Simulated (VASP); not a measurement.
# BiSb (R3m) in VASP: notebook

The runs below take BiSb through single point, with LDA.

All numbers are computed with VASP 6.6.1; they aren't measurements. Logs are shortened: lines on timing, memory, paths and dates and some standing lists are left out, and cuts for length are marked.

## 1. The cell of the first run

The structure is trigonal, space group R3m (No. 160). The conventional cell has a = 4.361 Å, b = 4.361 Å, c = 11.452 Å, α = 90.00°, β = 90.00°, γ = 120.00°. Sb (site symmetry 3m) has 6 Bi at 2.85 to 3.53 Å within 3.8 Å. Bi (site symmetry 3m) has 6 Sb at 2.85 to 3.53 Å within 3.8 Å.

## 2. Single point, LDA

Input file INCAR:

```
PREC = Accurate
ENCUT = 500
EDIFF = 1E-6
ISMEAR = 0
SIGMA = 0.03
LREAL = False
LASPH = True
NELM = 120
ALGO = Normal
ISIF = 2
LWAVE = False
LCHARG = False
GGA = CA
NBANDS = 17
GGA_COMPAT = False
```

Input file KPOINTS:

```
regular mesh
0
Gamma
  9 9 9
```

Input file POSCAR:

```
BiSb
1.0
    2.1806055608      1.2589732075      3.8172227210
   -2.1806055608      1.2589732075      3.8172227210
    0.0000000000     -2.5179464150      3.8172227210
Sb Bi
1 1
Direct
    0.7857432968      0.7857432968      0.7857432968
    0.2364726165      0.2364726165      0.2364726165
```

Potentials or basis: VASP PAW LDA potentials, release 64 (Sb, Bi_d).

Launch:

```bash
$ cat potpaw_LDA.64/Sb/POTCAR potpaw_LDA.64/Bi_d/POTCAR > POTCAR
$ mpirun -np 1 vasp_std > vasp.out
```

OUTCAR:

```text
PREC = Accurate
   ENCUT = 500
   EDIFF = 1E-6
   ISMEAR = 0
   LREAL = False
   LASPH = True
   NELM = 120
   ISIF = 2
   GGA = CA

 ion  position               nearest neighbor table
   1  0.786  0.786  0.786-   2 2.85   2 2.85   2 2.85   2 3.53   2 3.53   2 3.53
   2  0.236  0.236  0.236-   1 2.85   1 2.85   1 2.85   1 3.53   1 3.53   1 3.53

  LATTYP: Found a trigonal (rhomboedric) cell.
 ALAT       =     4.5728813073
 COS(alpha) =     0.5452168473

  Lattice vectors:

 A1 = (   2.1806055608,   1.2589732075,   3.8172227210)
 A2 = (  -2.1806055608,   1.2589732075,   3.8172227210)
 A3 = (   0.0000000000,  -2.5179464150,   3.8172227210)

Analysis of symmetry for initial positions (statically):
=====================================================================
 Subroutine PRICEL returns:
 Original cell was already a primitive cell.

 Routine SETGRP: Setting up the symmetry group for a
 trigonal (rhombohedral) supercell.

 Subroutine GETGRP returns: Found  6 space group operations
 (whereof  6 operations were pure point group operations)
 out of a pool of 12 trial point group operations.

The static configuration has the point symmetry C_3v.

Analysis of symmetry for dynamics (positions and initial velocities):
=====================================================================
 Subroutine PRICEL returns:
 Original cell was already a primitive cell.

 Routine SETGRP: Setting up the symmetry group for a
 trigonal (rhombohedral) supercell.

 Subroutine GETGRP returns: Found  6 space group operations
 (whereof  6 operations were pure point group operations)
 out of a pool of 12 trial point group operations.

The dynamic configuration has the point symmetry C_3v.

 Subroutine INISYM returns: Found  6 space group operations
 (whereof  6 operations are pure point group operations),
 and found     1 'primitive' translations

----------------------------------------------------------------------------------------

                                     Primitive cell

  volume of cell :      62.8771

  direct lattice vectors                    reciprocal lattice vectors
     2.180605561  1.258973207  3.817222721     0.229294105  0.132383013  0.087323522
    -2.180605561  1.258973207  3.817222721    -0.229294105  0.132383013  0.087323522
     0.000000000 -2.517946415  3.817222721     0.000000000 -0.264766026  0.087323522

  length of vectors
     4.572881307  4.572881307  4.572881307     0.278794631  0.278794631  0.278794631

  position of ions in fractional coordinates (direct lattice)
     0.785743297  0.785743297  0.785743297
     0.236472617  0.236472617  0.236472617

  ion indices of the primitive-cell ions
   primitive index   ion index
                 1           1
                 2           2

----------------------------------------------------------------------------------------

 KPOINTS: regular mesh

Automatic generation of k-mesh.
 Grid dimensions read from file:
 generate k-points for:    9    9    9

 Generating k-lattice:

  Cartesian coordinates                     Fractional coordinates (reciprocal lattice)
     0.025477123  0.014709224  0.009702614     0.111111111 -0.000000000  0.000000000
    -0.025477123  0.014709224  0.009702614    -0.000000000  0.111111111  0.000000000
     0.000000000 -0.029418447  0.009702614     0.000000000  0.000000000  0.111111111

  Length of vectors
     0.030977181  0.030977181  0.030977181

  Shift w.r.t. Gamma in fractional coordinates (k-lattice)
     0.000000000  0.000000000  0.000000000

 Subroutine IBZKPT returns following result:
 ===========================================

 Found     85 irreducible k-points:

 Following reciprocal coordinates:
            Coordinates               Weight
  0.000000  0.000000  0.000000      1.000000
  0.111111 -0.000000 -0.000000      6.000000
  0.222222 -0.000000 -0.000000      6.000000
  0.333333  0.000000  0.000000      6.000000
  0.444444 -0.000000 -0.000000      6.000000
  0.111111  0.111111 -0.000000      6.000000
[... 16 lines left out ...]
 -0.333333  0.333333  0.000000      6.000000
  0.444444  0.444444 -0.000000      6.000000
 [... further k-points ...]
   k-points           NKPTS =     85   k-points in BZ     NKDIM =     85   number of bands    NBANDS=     17
   number of dos      NEDOS =    301   number of ions     NIONS =      2
   total plane-waves  NPLWV =  46656
   dimension x,y,z NGX =    36 NGY =   36 NGZ =   36
   dimension x,y,z NGXF=    72 NGYF=   72 NGZF=   72
   ions per type =               1   1
   NGX,Y,Z   is equivalent  to a cutoff of  13.09, 13.09, 13.09 a.u.
   NGXF,Y,Z  is equivalent  to a cutoff of  26.18, 26.18, 26.18 a.u.
 SYSTEM =  unknown system
   PREC   = accura    normal or accurate (medium, high low for compatibility)
   ISTART =      0    job   : 0-new  1-cont  2-samecut
   ICHARG =      2    charge: 1-file 2-atom 10-const
   ISPIN  =      1    spin polarized calculation?
   LNONCOLLINEAR =      F non collinear calculations
   LSORBIT =      F    spin-orbit coupling
   LASPH  =      T    aspherical Exc in radial PAW
   ENCUT  =  500.0 eV  36.75 Ry    6.06 a.u.   8.34  8.34  8.34*2*pi/ulx,y,z
   NELM   =    120;   NELMIN=  2; NELMDL= -5     # of ELM steps
   EDIFF  = 0.1E-05   stopping-criterion for ELM
   LREAL  =      F    real-space projection
   EDIFFG = 0.1E-04   stopping-criterion for IOM
   NSW    =      0    number of steps for IOM
   IBRION =     -1    ionic relax: 0-MD 1-quasi-New 2-CG
   NFREE  =      0    steps in history (QN), initial steepest desc. (CG)
   ISIF   =      2    stress and relaxation
   ISYM   =      2    0-nonsym 1-usesym 2-fastsym
   POTIM  = 0.5000    time-step for ionic-motion
   TEBEG  =    0.0;   TEEND  =   0.0 temperature during run
   PSTRESS=    0.0 pullay stress
   NELECT =      20.0000    total number of electrons
   NUPDOWN=      -1.0000    fix difference up-down
   EMIN   =  10.00;   EMAX   =-10.00  energy-range for DOS
   EFERMI =   0.00;   METHOD = LEGACY
   ISMEAR =     0;   SIGMA  =   0.03  broadening in eV -4-tet -1-fermi 0-gaus
   EFERMI_NEDOS =   21; number of points for ismear=-14 and -15
   IALGO  =     38    algorithm
   IMIX   =      4    mixing-type and parameters
     AMIX     =   0.40;   BMIX     =  1.00
     AMIX_MAG =   1.60;   BMIX_MAG =  1.00
  volume/ion in A,a.u.               =      31.44       212.16
  Fermi-wavevector in a.u.,A,eV,Ry     =   1.117517  2.111800 16.991550  1.248844
  Thomas-Fermi vector in A             =   2.254140
   LORBIT       =      0    0 simple, 1 ext, 2 COOP (PROOUT), +10 PAW based schemes
   GGA     = CA    functional components
   LHFCALC =     F    Hartree Fock is set to
   AEXX    =    0.0000 exact exchange contribution
   IVDW    =     0    specifies the selected vdW correction
   LEPSILON=     F    determine dielectric tensor
   LRPA    =     F    only Hartree local field effects (RPA)
 non-spin polarized calculation
 Gauss-broadening in eV      SIGMA  =   0.03
  energy-cutoff  :      500.00
  volume of cell :       62.88
 maximum number of plane-waves:      1612
 NGX is ok and might be reduce to    36

 number of electron      19.9999997 magnetization

 Free energy of the ion-electron system (eV)
  ---------------------------------------------------
  ext. energy  EPLUGINS =         0.00000000
  ---------------------------------------------------
  free energy    TOTEN  =        -9.22569116 eV

  energy without entropy =       -9.22569116  energy(sigma->0) =       -9.22569116

 E-fermi :   6.9985     XC(G=0):  -9.9057

 val. band max:        6.8557730586   @ k =   0.3333   0.1111   0.1111
 cond. band min:       7.1257415782   @ k =   0.4444  -0.0000  -0.0000
 fundamental gap:      0.2699685195
 Fermi energy:         6.9985033485

 k-point     1 :       0.0000    0.0000    0.0000
  band No.  band energies     occupation
      1     -15.9422      2.00000
      2     -15.9422      2.00000
      3     -15.9023      2.00000
      4     -15.9023      2.00000
      5     -15.8982      2.00000
      6      -6.4192      2.00000
[... 9 lines left out ...]
     16      13.1389      0.00000
     17      13.3837      0.00000

 k-point     2 :       0.1111   -0.0000   -0.0000
  band No.  band energies     occupation
      1     -15.9437      2.00000
      2     -15.9412      2.00000
      3     -15.9024      2.00000
      4     -15.9023      2.00000
      5     -15.8967      2.00000
      6      -6.2909      2.00000
[... 9 lines left out ...]
     16      12.7664      0.00000
     17      14.3557      0.00000

 k-point     3 :       0.2222   -0.0000   -0.0000
  band No.  band energies     occupation
      1     -15.9475      2.00000
      2     -15.9388      2.00000
      3     -15.9028      2.00000
      4     -15.9019      2.00000
      5     -15.8929      2.00000
      6      -5.9138      2.00000
[... 9 lines left out ...]
     16      13.1165      0.00000
     17      16.1673      0.00000

 k-point     4 :       0.3333    0.0000    0.0000
  band No.  band energies     occupation
      1     -15.9519      2.00000
      2     -15.9367      2.00000
      3     -15.9032      2.00000
      4     -15.9008      2.00000
      5     -15.8886      2.00000
      6      -5.3252      2.00000
[... 9 lines left out ...]
     16      14.1562      0.00000
     17      17.7412      0.00000
[... 343 lines left out ...]
      1     -15.9577      2.00000
      2     -15.9346      2.00000
      3     -15.9061      2.00000
      4     -15.8958      2.00000
      5     -15.8833      2.00000
      6      -4.2880      2.00000
[... 9 lines left out ...]
     16      16.0570      0.00000
     17      17.9174      0.00000

 k-point    23 :      -0.3333    0.3333    0.0000
  band No.  band energies     occupation
      1     -15.9549      2.00000
      2     -15.9368      2.00000
      3     -15.9034      2.00000
      4     -15.8986      2.00000
      5     -15.8840      2.00000
      6      -4.1526      2.00000
[... 9 lines left out ...]
     16      15.4495      0.00000
     17      17.1316      0.00000

 k-point    24 :       0.4444    0.4444   -0.0000
  band No.  band energies     occupation
      1     -15.9625      2.00000
      2     -15.9305      2.00000
      3     -15.9093      2.00000
      4     -15.8927      2.00000
      5     -15.8825      2.00000
      6      -4.5233      2.00000
[... 9 lines left out ...]
     16      16.2095      0.00000
     17      17.5714      0.00000

 [... further k-points ...]

------------------------ aborting loop because EDIFF is reached ----------------------------------------

  FORCE on cell =-STRESS in cart. coord.  units (eV):
  Direction    XX          YY          ZZ          XY          YZ          ZX
  --------------------------------------------------------------------------------------
  -------------------------------------------------------------------------------------
  Total        1.7444730      1.7444730      1.2777541      0.0000000     -0.0000000      0.0000000
  in kB       44.4510955     44.4510955     32.5585847      0.0000000     -0.0000000      0.0000000
  external PRESSURE =      40.4869253 kB  Pullay stress =       0.0000000 kB

 VOLUME and BASIS-vectors are now :
 -----------------------------------------------------------------------------
  energy-cutoff  :      500.00
  volume of cell :       62.88
      direct lattice vectors                 reciprocal lattice vectors
     2.180605561  1.258973207  3.817222721     0.229294105  0.132383013  0.087323522
    -2.180605561  1.258973207  3.817222721    -0.229294105  0.132383013  0.087323522
     0.000000000 -2.517946415  3.817222721     0.000000000 -0.264766026  0.087323522

 POSITION                                       TOTAL-FORCE (eV/Angst)
 -----------------------------------------------------------------------------------
      0.00000      0.00000      8.99807         0.000000      0.000000     -1.402797
      0.00000      0.00000      2.70801         0.000000      0.000000      1.402797
 -----------------------------------------------------------------------------------
    total drift:                                0.000000      0.000000     -0.000872

  FREE ENERGIE OF THE ION-ELECTRON SYSTEM (eV)
  ---------------------------------------------------
  free  energy   TOTEN  =        -9.2256911627 eV

  energy  without entropy=       -9.2256911627  energy(sigma->0) =       -9.22569116
```

It took 73 s on 1 thread of Intel Xeon 8481C, shared host; peak memory 0.23 GiB.

Results:

| Item | Value |
| --- | --- |
| Free energy | -9.2257 eV |
| Pressure | 4.0 GPa |
| Largest force | 1.403 eV/Å |
| Band gap on the k mesh | 0.27 eV (least direct gap 0.59 eV) |

Forces on the atoms (eV/Å):
```
Sb   0.000  0.000 -1.403
Bi   0.000  0.000  1.403
```

Caveat: the cell stands under pressure; spin-orbit coupling is left out, which moves the levels of the heavy elements; forces of over 1 eV/Å act on the atoms, so gaps and moduli don't describe the material at rest.

## 3. Single point, LDA

Input file INCAR:

```
SYSTEM = BiSb
PREC     = Accurate       ! precision mode
ENCUT    = 500            ! plane-wave cutoff, eV
EDIFF    = 1E-6           ! SCF threshold, eV
ISMEAR   = 0              ! smearing method
SIGMA    = 0.03           ! smearing width, eV
LREAL    = .False.        ! projectors in reciprocal space
LASPH    = .True.         ! aspherical terms in the spheres
NELM     = 120            ! most SCF steps
ALGO     = Normal         ! electronic algorithm
ISIF     = 2              ! what is computed and relaxed
LWAVE    = .False.        ! write WAVECAR
LCHARG   = .False.        ! write CHGCAR
GGA      = CA             ! functional
NBANDS   = 17             ! bands
GGA_COMPAT= .False.
```

Input file KPOINTS:

```
regular mesh
0
Gamma
  9 9 9
  0 0 0
```

Input file POSCAR:

```
BiSb
1.0
    2.2197263364      1.2815595979      3.6838578279
   -2.2197263364      1.2815595979      3.6838578279
    0.0000000000     -2.5631191957      3.6838578279
Sb Bi
1 1
Direct
    0.7487115623      0.7487115623      0.7487115623
    0.2364726165      0.2364726165      0.2364726165
```

Potentials or basis: VASP PAW LDA potentials, release 64 (Sb, Bi_d).

Launch:

```bash
$ cat potpaw_LDA.64/Sb/POTCAR potpaw_LDA.64/Bi_d/POTCAR > POTCAR
$ mpirun -np 1 vasp_std > vasp.out
```

Run time: 40 s. Hardware: 1 thread of Intel Xeon (Emerald Rapids), shared host; peak memory 0.23 GiB.

It converged, with:

- Free energy: -9.3574 eV
- Pressure: -1.2 GPa
- Largest force: 0.342 eV/Å
- Band gap on the k mesh: 0.03 eV (least direct gap 0.41 eV)

Forces in eV/Å, atoms in the order of the input:
```
Sb   0.000  0.000  0.342
Bi   0.000  0.000 -0.342
```

Levels at points of the mesh, in eV from the valence-band top:
```
           k point  band 7  band 8  band 9  band 10  band 11  band 12  band 13  band 14
(0.00, 0.00, 0.00)   -5.91   -1.62   -1.50    -1.50     3.11     3.17     3.17     5.12
```

Caveat: spin-orbit coupling is left out, which moves the levels of the heavy elements.

## 4. Single point, LDA

Input file INCAR:

```
SYSTEM = BiSb
ALGO = Normal
EDIFF = 1E-6
ENCUT = 500
GGA_COMPAT = .False.
ISIF = 2
ISMEAR = 0
LASPH = .True.
LCHARG = .False.
LREAL = .False.
LWAVE = .False.
NBANDS = 17
NELM = 120
PREC = Accurate
SIGMA = 0.03
```

Input file KPOINTS:

```
k-points
0
Gamma
  9 9 9
  0 0 0
```

Input file POSCAR:

```
BiSb
1.0
    2.2618146924      1.3058593215      3.5480333142
   -2.2618146924      1.3058593215      3.5480333142
    0.0000000000     -2.6117186430      3.5480333142
Sb Bi
1 1
Direct
    0.7709288256      0.7709288256      0.7709288256
    0.2364726165      0.2364726165      0.2364726165
```

Launch:

```bash
$ cat potpaw_LDA.64/Sb/POTCAR potpaw_LDA.64/Bi_d/POTCAR > POTCAR
$ mpirun -np 1 vasp_std > vasp.out
```

Wall time 36 s (1 thread of Intel Xeon 8481C, shared host); peak memory 0.21 GiB.

It converged, with:

* Free energy: -9.3366 eV
* Pressure: 0.4 GPa
* Largest force: 0.435 eV/Å
* Band gap on the k mesh: 0.15 eV (least direct gap 0.52 eV)

Forces on the atoms (eV/Å):
```
Sb   0.000  0.000 -0.435
Bi   0.000  0.000  0.435
```

Stress tensor (GPa, compression positive):
```
-0.70  0.00  0.00
 0.00 -0.70  0.00
 0.00  0.00  2.64
```

Levels at points of the mesh, in eV from the valence-band top:
```
           k point  band 8  band 9  band 10  band 11  band 12  band 13
(0.00, 0.00, 0.00)   -1.71   -1.71    -0.88     2.55     3.20     3.20
```

Caveat: spin-orbit coupling is left out, which moves the levels of the heavy elements.

## 5. Overview

```tsv
cell	gap on the mesh (eV)	pressure (GPa)	largest force (eV/Å)
a = 4.573 Å, angles 57.0°, 2 atoms, atomic positions A	0.27	4.0	1.40
a = 4.488 Å, angles 59.3°, 2 atoms, atomic positions B	0.03	-1.2	0.34
a = 4.406 Å, angles 61.8°, 2 atoms, atomic positions C	0.15	0.4	0.43
```

Alike in all rows: task single point; level LDA; potentials or basis VASP PAW LDA potentials, release 64 (Sb, Bi_d); no spin polarisation; k mesh 9 × 9 × 9; cutoff (eV) 500; smearing gaussian 0.03 eV.

Caveats: spin-orbit coupling is left out, which moves the levels of the heavy elements; the cell stands under pressure (at least some runs); forces of over 1 eV/Å act on the atoms, so gaps and moduli don't describe the material at rest (at least some runs).

Total energies depend on the potentials used, so only differences within one code and one set of settings carry meaning.
